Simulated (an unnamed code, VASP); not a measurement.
## One calculation of NaTlTe2, two programs

```
Na Te Tl
1.0
     4.63459    0.00000    0.00000
     0.00000    4.63459    0.00000
     0.00000    0.00000    7.42294
Na Te Tl
1 2 1
Cartesian
  0.0000 0.0000 0.0000
  0.0000 2.3173 1.9936
  2.3173 0.0000 5.4294
  2.3173 2.3173 3.7115
```

Alike in both runs: task single point; functional r2SCAN; k mesh 6 × 6 × 4; occupations fermi-dirac, width 0.02 eV; no spin polarisation.

|  | VASP | unnamed code |
| --- | --- | --- |
| version | VASP 6.6.1 | unnamed code |
| potentials or method | VASP PAW PBE potentials, release 64 (Na_pv, Te, Tl_d) | plane waves, PAW |
| plane-wave cutoff (eV) | 520 | 500 |
| valence electrons in the cell | 32 | 54 |

|  | VASP | unnamed code | unnamed code less VASP |
| --- | --- | --- | --- |
| pressure (GPa) | 0.0 | 0.0 | +0.02 |
| rms of the force components (eV/Å) | 0.004 | 0.001 | -0.0029 |

VASP's potentials were made for PBE, not for r2SCAN. The functional is the same, so the differences come from potentials, cutoffs and numerics. VASP's potentials hold 32 valence electrons a cell and the unnamed code's 54, so a difference there can come from the potentials and not from the codes.

Neither program's run includes spin-orbit coupling.

How long it took:

|  | VASP | unnamed code |
| --- | --- | --- |
| wall time | not given | 15 s |
| run on | 1 core | 2 threads |
| processor | Intel Xeon Platinum 8375C (Ice Lake) | Arm Neoverse V2 |
| launch command | `mpirun -np 1 vasp_std > vasp.out` | `dft run input.yaml --threads 2 --pin off --max-ram 2764MiB --backend cpu --events-out ev --progress --plain --runs-dir out` |

Each run was timed once on a shared host, so it is rough. A run may also have computed things that aren't shown. The unnamed code was a development build. These times show the scale of the cost.
